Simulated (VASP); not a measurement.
# Li2S (Fm-3m) in VASP: a run that goes wrong, beside a sound one

Two runs on Li2S: the first has a flaw, the second is sound.

Program: VASP 6.6.1. These are calculated values, not measurements. Logs are shortened: lines on timing, memory, paths and dates and some standing lists are left out, and cuts for length are marked.

### 1 The cell of the first run

Symmetry: Fm-3m, No. 225, cubic system. The conventional cell has a = 5.689 Å, b = 5.689 Å, c = 5.689 Å, α = 90.00°, β = 90.00°, γ = 90.00°. S (site symmetry m-3m) has 8 Li at 2.46 Å within 3.3 Å. Li (site symmetry -43m) has 4 S at 2.46 Å and 6 Li at 2.84 Å within 3.3 Å.

### 2 A run with an altered input

Input file INCAR:

```
GGA = RP
ISMEAR = 0
SIGMA = 0.03
LWAVE = F
LCHARG = F
NBANDS = 19
PREC = Accurate
LASPH = T
LREAL = F
ALGO = Normal
EDIFF = 1E-6
NELM = 84
GGA_COMPAT = F
ENCUT = 580
EFERMI = MIDGAP
ICHARG = 11
```

Input file KPOINTS:

```
path GXWKGLUWLK,UX
8
line-mode
reciprocal
 0.0000000000  0.0000000000  0.0000000000  G
 0.5000000000  0.0000000000  0.5000000000  X

 0.5000000000  0.0000000000  0.5000000000  X
 0.5000000000  0.2500000000  0.7500000000  W

 0.5000000000  0.2500000000  0.7500000000  W
 0.3750000000  0.3750000000  0.7500000000  K

 0.3750000000  0.3750000000  0.7500000000  K
 0.0000000000  0.0000000000  0.0000000000  G

 0.0000000000  0.0000000000  0.0000000000  G
 0.5000000000  0.5000000000  0.5000000000  L

 0.5000000000  0.5000000000  0.5000000000  L
 0.6250000000  0.2500000000  0.6250000000  U

 0.6250000000  0.2500000000  0.6250000000  U
 0.5000000000  0.2500000000  0.7500000000  W

 0.5000000000  0.2500000000  0.7500000000  W
 0.5000000000  0.5000000000  0.5000000000  L

 0.5000000000  0.5000000000  0.5000000000  L
 0.3750000000  0.3750000000  0.7500000000  K

 0.6250000000  0.2500000000  0.6250000000  U
 0.5000000000  0.0000000000  0.5000000000  X
```

Input file POSCAR:

```
Li2S
1.0
    0.0000000000      2.8445000000      2.8445000000
    2.8445000000      0.0000000000      2.8445000000
    2.8445000000      2.8445000000      0.0000000000
S Li
1 2
Direct
    0.0000000000      0.0000000000      0.0000000000
    0.7500000000      0.7500000000      0.7500000000
    0.2500000000      0.2500000000      0.2500000000
```

Potentials or basis: VASP PAW PBE potentials, release 64 (S, Li_sv).

Command:

```
$ cat potpaw_PBE.64/S/POTCAR potpaw_PBE.64/Li_sv/POTCAR > POTCAR
$ mpirun -np 1 vasp_std > vasp.out
```

OUTCAR:

```text
GGA = RP
   ISMEAR = 0
   PREC = Accurate
   LASPH = T
   LREAL = F
   EDIFF = 1E-6
   NELM = 84
   ENCUT = 580
   EFERMI = MIDGAP
   ICHARG = 11
[... 26 lines left out ...]
   LASPH  =      T    aspherical Exc in radial PAW
   ENCUT  =  580.0 eV  42.63 Ry    6.53 a.u.   7.90  7.90  7.90*2*pi/ulx,y,z
   NELM   =     84;   NELMIN=  2; NELMDL= -5     # of ELM steps
   EDIFF  = 0.1E-05   stopping-criterion for ELM
   LREAL  =      F    real-space projection
   EDIFFG = 0.1E-04   stopping-criterion for IOM
   NSW    =      0    number of steps for IOM
   IBRION =     -1    ionic relax: 0-MD 1-quasi-New 2-CG
   NFREE  =      0    steps in history (QN), initial steepest desc. (CG)
   ISIF   =      2    stress and relaxation
[... 23 lines left out ...]
   IVDW    =     0    specifies the selected vdW correction
   LEPSILON=     F    determine dielectric tensor
   LRPA    =     F    only Hartree local field effects (RPA)

   CSHIFT  =0.1000    complex shift for real part using Kramers Kronig

   OMEGAMAX=  -1.0    maximum frequency
 non-spin polarized calculation
 Gauss-broadening in eV      SIGMA  =   0.03
  energy-cutoff  :      580.00
  volume of cell :       46.03
 maximum number of plane-waves:      1476
 NGX is ok and might be reduce to    32
```

On the terminal:

```text
POSCAR found type information on POSCAR S Li
 POSCAR found :  2 types and       3 ions
[... 33 lines left out ...]

1
```

Run time: 0.6 s. Hardware: 1 thread of Intel Xeon 6975P-C (Granite Rapids), shared host.

The program refused the input. What is wrong with the input: fixed density asked without a density file.

### 3 Band structure, RPBE

Changes to INCAR since step 2:

```diff
@@ -11,3 +11,3 @@
 EDIFF = 1E-6
-NELM = 84
+NELM = 120
 GGA_COMPAT = F
@@ -15,2 +15 @@
 EFERMI = MIDGAP
-ICHARG = 11
```

Input file KPOINTS:

```
Automatic mesh
0
Gamma
  6 6 6
  0 0 0
```

Input file KPOINTS_OPT:

```
path GXWKGLUWLK,UX
12
line-mode
reciprocal
 0.0000000000  0.0000000000  0.0000000000  G
 0.5000000000  0.0000000000  0.5000000000  X

 0.5000000000  0.0000000000  0.5000000000  X
 0.5000000000  0.2500000000  0.7500000000  W

 0.5000000000  0.2500000000  0.7500000000  W
 0.3750000000  0.3750000000  0.7500000000  K

 0.3750000000  0.3750000000  0.7500000000  K
 0.0000000000  0.0000000000  0.0000000000  G

 0.0000000000  0.0000000000  0.0000000000  G
 0.5000000000  0.5000000000  0.5000000000  L

 0.5000000000  0.5000000000  0.5000000000  L
 0.6250000000  0.2500000000  0.6250000000  U

 0.6250000000  0.2500000000  0.6250000000  U
 0.5000000000  0.2500000000  0.7500000000  W

 0.5000000000  0.2500000000  0.7500000000  W
 0.5000000000  0.5000000000  0.5000000000  L

 0.5000000000  0.5000000000  0.5000000000  L
 0.3750000000  0.3750000000  0.7500000000  K

 0.6250000000  0.2500000000  0.6250000000  U
 0.5000000000  0.0000000000  0.5000000000  X
```

POSCAR is that of step 2.

Potentials or basis: VASP PAW PBE potentials, release 64 (S, Li_sv).

Command:

```
$ cat potpaw_PBE.64/S/POTCAR potpaw_PBE.64/Li_sv/POTCAR > POTCAR
$ mpirun -np 1 vasp_std > vasp.out
```

Run time: 23 s. Hardware: 1 thread of Intel Xeon 6975P-C (Granite Rapids), shared host; peak memory 0.17 GiB.

Results (log left out):

```
Free energy             : -11.4432 eV
Pressure                : 1.8 GPa
Band gap on the k mesh  : 3.54 eV (least direct gap 4.49 eV)
Band gap along the path : 3.54 eV (least direct gap 4.49 eV)
```

Levels at the corners of the path, in eV from the valence-band top:
```csv
point,band 4,band 5,band 6,band 7,band 8,band 9
Γ,0.00,0.00,0.00,4.49,6.35,6.35
X,-2.14,-1.40,-1.40,3.54,7.20,11.31
X,-2.14,-1.40,-1.40,3.54,7.20,11.31
W,-1.81,-1.81,-1.73,5.61,7.46,9.00
W,-1.81,-1.81,-1.73,5.61,7.46,9.00
K,-2.04,-1.95,-1.14,4.73,8.16,9.68
K,-2.04,-1.95,-1.14,4.73,8.16,9.68
Γ,0.00,0.00,0.00,4.49,6.35,6.35
Γ,0.00,0.00,0.00,4.49,6.35,6.35
L,-2.84,-0.50,-0.50,6.27,6.69,6.69
L,-2.84,-0.50,-0.50,6.27,6.69,6.69
U,-2.04,-1.95,-1.14,4.73,8.16,9.68
U,-2.04,-1.95,-1.14,4.73,8.16,9.68
W,-1.81,-1.81,-1.73,5.61,7.46,9.00
W,-1.81,-1.81,-1.73,5.61,7.46,9.00
L,-2.84,-0.50,-0.50,6.27,6.69,6.69
L,-2.84,-0.50,-0.50,6.27,6.69,6.69
K,-2.04,-1.95,-1.14,4.73,8.16,9.68
U,-2.04,-1.95,-1.14,4.73,8.16,9.68
X,-2.14,-1.40,-1.40,3.54,7.20,11.31
```

Caveat: the cutoff is under 1.25 times the usual one of these potentials, so pressure, stress and relaxed cells hold a basis-set (Pulay) error; the PAW data sets were made with another functional, which shifts forces and pressure a little. A hybrid or GW would open this gap; RPBE tends to underestimate it.
